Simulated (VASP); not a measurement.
# Si3N4 in VASP: a series of runs, part 2 of 3

VASP 6.6.1.

**3. Relaxation of the atoms, PBE (z stretched by +2 %)**

File INCAR:

```
PREC = Accurate ; ENCUT = 520
EDIFF = 1E-7 ; ISMEAR = -1
SIGMA = 0.02 ; LREAL = False
LASPH = True ; NELM = 120
ALGO = Normal ; ISIF = 2
LWAVE = False ; LCHARG = False
GGA = PE ; IBRION = 2
NSW = 80 ; EDIFFG = -0.02
GGA_COMPAT = False ; NELMIN = 4
KPAR = 4
```

File KPOINTS:

```
Automatic mesh
0
Gamma
  4 4 10
```

File POSCAR:

```
Si3N4
1.0
    7.5950000000      0.0000000000      0.0000000000
   -3.7975000000      6.5774629417      0.0000000000
    0.0000000000      0.0000000000      2.9603460000
Si N
6 8
Direct
    0.7673199110      0.1735618874      0.3256358182
    0.5937580236      0.7673199110      0.8256358182
    0.8264381126      0.5937580236      0.3256358182
    0.2326800890      0.8264381126      0.8256358182
    0.4062419764      0.2326800890      0.3256358182
    0.1735618874      0.4062419764      0.8256358182
    0.0293608826      0.3297475823      0.3256531520
    0.6996133003      0.0293608826      0.8256531520
    0.6702524177      0.6996133003      0.3256531520
    0.9706391174      0.6702524177      0.8256531520
    0.3003866997      0.9706391174      0.3256531520
    0.3297475823      0.3003866997      0.8256531520
    0.3333333333      0.6666666667     -0.1744669106
    0.6666666667      0.3333333333      0.3255330894
```

Potentials or basis: VASP PAW PBE potentials, release 64 (Si, N).

On the command line:

```console
cat potpaw_PBE.64/Si/POTCAR potpaw_PBE.64/N/POTCAR > POTCAR
mpirun -np 4 vasp_std > vasp.out
```

OUTCAR:

```text
PREC = Accurate
   ENCUT = 520
   EDIFF = 1E-7
   ISMEAR = -1
   LREAL = False
   LASPH = True
   NELM = 120
   ISIF = 2
   GGA = PE
   IBRION = 2
   NSW = 80
   EDIFFG = -0.02
   NELMIN = 4

 ion  position               nearest neighbor table
   1  0.767  0.174  0.326-  14 1.73   7 1.73   8 1.76   8 1.76   3 2.99   5 2.99   2 3.06   2 3.06
                             6 3.06   6 3.06
   2  0.594  0.767  0.826-  13 1.73   8 1.73   9 1.76   9 1.76   6 2.99   4 2.99   1 3.06   1 3.06
                             3 3.06   3 3.06
   3  0.826  0.594  0.326-  14 1.73   9 1.73  10 1.76  10 1.76   1 2.99   5 2.99   4 3.06   4 3.06
                             2 3.06   2 3.06
   4  0.233  0.826  0.826-  13 1.73  10 1.73  11 1.76  11 1.76   6 2.99   2 2.99   5 3.06   5 3.06
                             3 3.06   3 3.06
   5  0.406  0.233  0.326-  14 1.73  11 1.73  12 1.76  12 1.76   3 2.99   1 2.99   4 3.06   4 3.06
                             6 3.06   6 3.06
   6  0.174  0.406  0.826-  13 1.73  12 1.73   7 1.76   7 1.76   4 2.99   2 2.99   1 3.06   1 3.06
                             5 3.06   5 3.06
   7  0.029  0.330  0.326-   1 1.73   6 1.76   6 1.76
   8  0.700  0.029  0.826-   2 1.73   1 1.76   1 1.76
   9  0.670  0.700  0.326-   3 1.73   2 1.76   2 1.76
  10  0.971  0.670  0.826-   4 1.73   3 1.76   3 1.76
  11  0.300  0.971  0.326-   5 1.73   4 1.76   4 1.76
  12  0.330  0.300  0.826-   6 1.73   5 1.76   5 1.76
  13  0.333  0.667  0.826-   4 1.73   6 1.73   2 1.73
  14  0.667  0.333  0.326-   1 1.73   3 1.73   5 1.73

  LATTYP: Found a hexagonal cell.
 ALAT       =     7.5950000000
 C/A-ratio  =     0.3897756419
[... 201 lines left out ...]
  ---------------------------------------------------
  ext. energy  EPLUGINS =         0.00000000
  ---------------------------------------------------
  free energy    TOTEN  =      -114.47463134 eV

  energy without entropy =     -114.47463134  energy(sigma->0) =     -114.47463134

------------------------ aborting loop because EDIFF is reached ----------------------------------------

  FORCE on cell =-STRESS in cart. coord.  units (eV):
  Direction    XX          YY          ZZ          XY          YZ          ZX
  --------------------------------------------------------------------------------------
  -------------------------------------------------------------------------------------
  Total        4.0252319      4.0252319     -5.3903596     -0.0000000      0.0000000      0.0000000
  in kB       43.6086681     43.6086681    -58.3982269     -0.0000002      0.0000000      0.0000000
  external PRESSURE =       9.6063698 kB  Pullay stress =       0.0000000 kB
[... 323 lines left out ...]
--------------------------------------- Ionic step        8  -------------------------------------------

 number of electron      63.9999996 magnetization

 Free energy of the ion-electron system (eV)
  ---------------------------------------------------
  ext. energy  EPLUGINS =         0.00000000
  ---------------------------------------------------
  free energy    TOTEN  =      -114.48935189 eV

  energy without entropy =     -114.48935189  energy(sigma->0) =     -114.48935189

 E-fermi :   7.0765     XC(G=0): -10.7441

 val. band max:        6.6312176623   @ k =   0.0000   0.0000   0.2000
 cond. band min:      10.5688607300   @ k =   0.0000   0.0000   0.0000
 fundamental gap:      3.9376430676
 Fermi energy:         7.0764885489

 k-point     1 :       0.0000    0.0000    0.0000
  band No.  band energies     occupation
      1     -11.4847      2.00000
      2     -10.0253      2.00000
      3     -10.0253      2.00000
      4      -9.3997      2.00000
      5      -9.2411      2.00000
      6      -9.2411      2.00000
[... 1062 lines left out ...]
  FREE ENERGIE OF THE ION-ELECTRON SYSTEM (eV)
  ---------------------------------------------------
  free  energy   TOTEN  =      -114.4893518901 eV

  energy  without entropy=     -114.4893518901  energy(sigma->0) =     -114.48935189

 reached required accuracy - stopping structural energy minimisation
```

OSZICAR:

```text
N       E                     dE             d eps       ncg     rms          rms(c)
DAV:   1     0.314143795188E+03    0.31414E+03   -0.32232E+04  1920   0.148E+03
DAV:   2    -0.105980516386E+03   -0.42012E+03   -0.40489E+03  2496   0.302E+02
DAV:   3    -0.130524214574E+03   -0.24544E+02   -0.24409E+02  2304   0.818E+01
[... 80 lines left out ...]
DAV:   3    -0.114489355666E+03    0.16772E-04   -0.41482E-05  2384   0.410E-02    0.231E-02
DAV:   4    -0.114489351096E+03    0.45703E-05   -0.35400E-05  2288   0.351E-02    0.588E-03
DAV:   5    -0.114489351788E+03   -0.69210E-06   -0.74639E-06  2288   0.151E-02    0.444E-03
DAV:   6    -0.114489351939E+03   -0.15090E-06   -0.56740E-07  2256   0.391E-03    0.203E-03
DAV:   7    -0.114489351890E+03    0.48475E-07   -0.90370E-08  1480   0.212E-03
   8 F= -.11448935E+03 E0= -.11448935E+03  d E =-.469521E-03
```

CONTCAR:

```text
Si3N4
   1.00000000000000
     7.5949999999999998    0.0000000000000000    0.0000000000000000
    -3.7974999999999999    6.5774629417000003    0.0000000000000000
     0.0000000000000000    0.0000000000000000    2.9603459999999999
  Si              N
     6     8
Direct
     0.7682412328414108    0.1734768027611298    0.3256240160767036
[... 17 lines left out ...]
  0.00000000E+00  0.00000000E+00  0.00000000E+00
  0.00000000E+00  0.00000000E+00  0.00000000E+00
  0.00000000E+00  0.00000000E+00  0.00000000E+00
  0.00000000E+00  0.00000000E+00  0.00000000E+00
  0.00000000E+00  0.00000000E+00  0.00000000E+00
  0.00000000E+00  0.00000000E+00  0.00000000E+00
  0.00000000E+00  0.00000000E+00  0.00000000E+00
  0.00000000E+00  0.00000000E+00  0.00000000E+00
  0.00000000E+00  0.00000000E+00  0.00000000E+00
  0.00000000E+00  0.00000000E+00  0.00000000E+00
  0.00000000E+00  0.00000000E+00  0.00000000E+00
```

It took 2.7 min on 4 MPI ranks of Intel Xeon Platinum 8375C at 2.90GHz (Ice Lake), shared host; peak memory 0.32 GiB.

What came out:

```yaml
Free_energy: -114.4894 eV
Energy_gained_by_relaxing: 1.1 meV/atom
Ionic_steps: 8
Pressure_after_relaxing: 1.0 GPa
Largest_force_after_relaxing: 0.020 eV/Å
Band_gap_on_the_k_mesh: 3.94 eV (least direct gap 4.25 eV)
```

Forces in eV/Å, atoms in the order of the input:
```
Si  -0.009  0.015  0.000
Si  -0.018 -0.001  0.000
Si  -0.008 -0.015  0.000
Si   0.009 -0.015  0.000
Si   0.018  0.001  0.000
Si   0.008  0.015  0.000
N    0.011  0.016  0.000
N   -0.009  0.017  0.000
N   -0.019  0.001  0.000
N   -0.011 -0.016  0.000
N    0.009 -0.017  0.000
N    0.019 -0.001  0.000
N    0.000  0.000  0.000
N    0.000  0.000  0.000
```

Stress tensor (GPa, compression positive):
```
 3.70  0.00  0.00
 0.00  3.70  0.00
 0.00  0.00 -4.38
```

Step by step:
```
step  energy change (eV)  largest force (eV/Å)  pressure (GPa)
   1              0.0000                0.3299            0.96
   2              0.0194                0.5941            0.82
   3             -0.0117                0.0721            0.87
   4             -0.0130                0.0384            0.90
   5             -0.0138                0.0555            0.94
   6             -0.0142                0.0540            0.98
   7             -0.0143                0.0316            0.97
   8             -0.0147                0.0195            1.00
```

Final structure:
```cif
data_structure
_symmetry_space_group_name_H-M 'P 1'
_symmetry_Int_Tables_number 1
_cell_length_a 7.5950
_cell_length_b 7.5950
_cell_length_c 2.9603
_cell_angle_alpha 90.000
_cell_angle_beta 90.000
_cell_angle_gamma 120.000
_cell_volume 147.89
loop_
_atom_site_label
_atom_site_type_symbol
_atom_site_fract_x
_atom_site_fract_y
_atom_site_fract_z
_atom_site_occupancy
Si1 Si 0.76824 0.17348 0.32562 1
Si2 Si 0.59476 0.76824 0.82562 1
Si3 Si 0.82652 0.59476 0.32562 1
Si4 Si 0.23176 0.82652 0.82562 1
Si5 Si 0.40524 0.23176 0.32562 1
Si6 Si 0.17348 0.40524 0.82562 1
N1 N 0.03120 0.32954 0.32563 1
N2 N 0.70166 0.03120 0.82563 1
N3 N 0.67046 0.70166 0.32563 1
N4 N 0.96880 0.67046 0.82563 1
N5 N 0.29834 0.96880 0.32563 1
N6 N 0.32954 0.29834 0.82563 1
N7 N 0.33333 0.66667 0.82564 1
N8 N 0.66667 0.33333 0.32564 1
```

Caveat: the cell differs from its parent crystal (z stretched by +2 %). A k mesh can miss the band edges.

(Part 2 of 3 ends here.)
